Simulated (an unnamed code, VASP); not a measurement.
# AlN: VASP beside the unnamed code

```
Al N
1.0
     3.12143    0.00000    0.00000
    -1.56072    2.70324    0.00000
     0.00000    0.00000   17.50000
Al N
2 2
Direct
  0.33333 0.66667 0.25714
  0.50000 0.33333 0.49143
  0.66667 0.33333 0.25714
  0.16667 0.66667 0.49143
```

Alike in both runs: task single point; functional PBE; dispersion D3(BJ); k mesh 9 × 9 × 1; occupations gaussian, width 0.05 eV; no spin polarisation.

|  | VASP | unnamed code |
| --- | --- | --- |
| version | VASP 6.6.1 | unnamed code |
| potentials or method | VASP PAW PBE potentials, release 64 (Al, N) | scalar-relativistic, plane waves, PAW |
| plane-wave cutoff (eV) | 520 | 420 |
| valence electrons in the cell | 16 | 16 |

|  | VASP | unnamed code | unnamed code less VASP |
| --- | --- | --- | --- |
| gap on the k mesh at the Fermi level (eV) | 2.52 | 2.52 | +0.001 |
| least direct gap on the mesh (eV) | 3.25 | 3.25 | 0.000 |
| rms of the force components (eV/Å) | 0.057 | 0.057 | -0.0001 |

Time and hardware:

|  | VASP | unnamed code |
| --- | --- | --- |
| wall time | not given | 2.3 s |
| run on | 1 core | 4 threads |
| processor | Intel Xeon 8259CL | Arm Neoverse V1 |
| launch command | `mpirun -np 1 vasp_std > vasp.out` | `dft run input.yaml --threads 4 --pin off --max-ram 12288MiB --backend cpu --events-out ev --progress --plain --runs-dir out` |

Each time is that of a single run on a host shared with other jobs, which can slow it. A run may also have computed things that aren't shown. The unnamed code was a development build. These times show the scale of the cost.
